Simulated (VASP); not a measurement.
Input of a VASP 6.6.1 run:

File POSCAR:

```
GaN
1.0
    4.5070012150      0.0000000000      0.0000000000
    0.0000000000      2.2535006075     -2.2535006075
    0.0000000000      9.9424823378      9.9424823378
Ga N
6 6
Direct
    0.0000000000      0.0000000000      0.6232863972
    0.5000000000      0.5000000000      0.0566520973
    0.0000000000      0.0000000000      0.1699789573
    0.5000000000      0.5000000000      0.2833058173
    0.0000000000      0.0000000000      0.3966326772
    0.5000000000      0.5000000000      0.5099595372
    0.7500000000      0.0000000000      0.2833058173
    0.2500000000      0.5000000000      0.3966326772
    0.7500000000      0.0000000000      0.5099595372
    0.2500000000      0.5000000000      0.6232863972
    0.7500000000      0.0000000000      0.0566520973
    0.2500000000      0.5000000000      0.1699789573
```

The input INCAR.step1:

```
PREC = Accurate
ENCUT = 520
ISMEAR = 0
SIGMA = 0.05
LREAL = F
LASPH = T
NELM = 100
NBANDS = 66
GGA = PE
ALGO = Normal
EDIFF = 1E-4
LWAVE = T
LCHARG = F
```

The input INCAR.step2:

```
PREC = Accurate
ENCUT = 520
EDIFF = 1E-6
ISMEAR = 0
SIGMA = 0.05
LREAL = F
LASPH = T
NELM = 100
ALGO = Normal
ISIF = 2
LWAVE = F
LCHARG = F
METAGGA = R2SCAN
LMIXTAU = T
NBANDS = 66
ISTART = 1
```

Contents of KPOINTS:

```
regular mesh
0
Gamma
  6 8 3
```

Potentials or basis: VASP PAW PBE potentials, release 64 (Ga_d, N).

Launch:

```sh
$ cat potpaw_PBE.64/Ga_d/POTCAR potpaw_PBE.64/N/POTCAR > POTCAR
$ cp INCAR.step1 INCAR
$ mpirun -np 1 vasp_std > vasp.out
$ cp INCAR.step2 INCAR
$ mpirun -np 1 vasp_std > vasp.out
```

Q: Estimate the band gap on the k mesh.

A: 1.01 eV, indirect (least direct gap 1.03 eV).

Q: Predict the largest force.

A: 2.980 eV/Å.

Q: Predict the pressure.

A: -3.3 GPa.

Stress tensor (GPa, compression positive):
```
-5.17  0.00  0.00
 0.00 -2.40  0.81
 0.00  0.81 -2.40
```

Caveat: the PAW data sets were made with another functional, which shifts forces and pressure a little. A k mesh can miss the band edges.

Timing: the r2SCAN single point behind this (12 atoms in its input) needed 20 min (wall time) on one MPI rank of Intel Xeon Platinum 8559C (Emerald Rapids). The host was shared, so the time is rough.
